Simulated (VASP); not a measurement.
Crystal: Hg.

```xyz
2
Lattice="3.1955 0.0000 0.0000 -1.5977 2.7674 0.0000 0.0000 0.0000 5.2182" Properties=species:S:1:pos:R:3 pbc="T T T"
Hg    0.0000    1.8449    1.3046
Hg    1.5977    0.9225    3.9137
```

| Property | Result |
| --- | --- |
| Program | VASP 6.6.1 |
| Task | relaxation of cell and atoms |
| Functional | LDA |
| Potentials or basis | VASP PAW LDA potentials, release 64 (Hg) |
| Cutoff | 600 eV |
| k mesh | 11 × 11 × 6 |
| Occupations | fermi-dirac, width 0.1 eV |
| Spin | no spin polarisation |

At the start: pressure -1.1 GPa; volume 23.07 Å³/atom.

**Question.** How do energy, volume and symmetry change on relaxing?

**Answer.** Over 10 steps the energy falls by 3.3 meV/atom and the volume is 22.48 Å³/atom (-2.6 %); space group P6_3/mmc (No. 194, to 0.1 Å) before and after.

Step by step:
```tsv
step	energy change (eV)	largest force (eV/Å)	pressure (GPa)	volume (Å³)
1	0.0000	0.0000	-1.08	46.15
2	-0.0044	0.0000	-0.08	45.11
3	-0.0045	0.0000	0.09	44.95
4	-0.0051	0.0000	0.09	44.94
5	-0.0065	0.0000	0.08	44.90
6	-0.0045	0.0000	0.15	44.81
7	-0.0066	0.0000	0.09	44.89
8	-0.0066	0.0000	0.09	44.88
9	-0.0067	0.0000	-0.08	45.04
10	-0.0067	0.0000	0.00	44.96
```

Final structure:
```
Hg
1.0
     3.13243    0.00000    0.00000
    -1.56621    2.71276    0.00000
     0.00000    0.00000    5.29130
Hg
2
Cartesian
  0.0000 1.8085 1.3228
  1.5662 0.9043 3.9685
```

Time and hardware: the LDA cell relaxation behind this (2 atoms in its input) took 8.2 min of wall time on one MPI rank of virtual AMD Turin. The command was `mpirun -np 1 vasp_std > vasp.out`. The host was shared with other jobs.
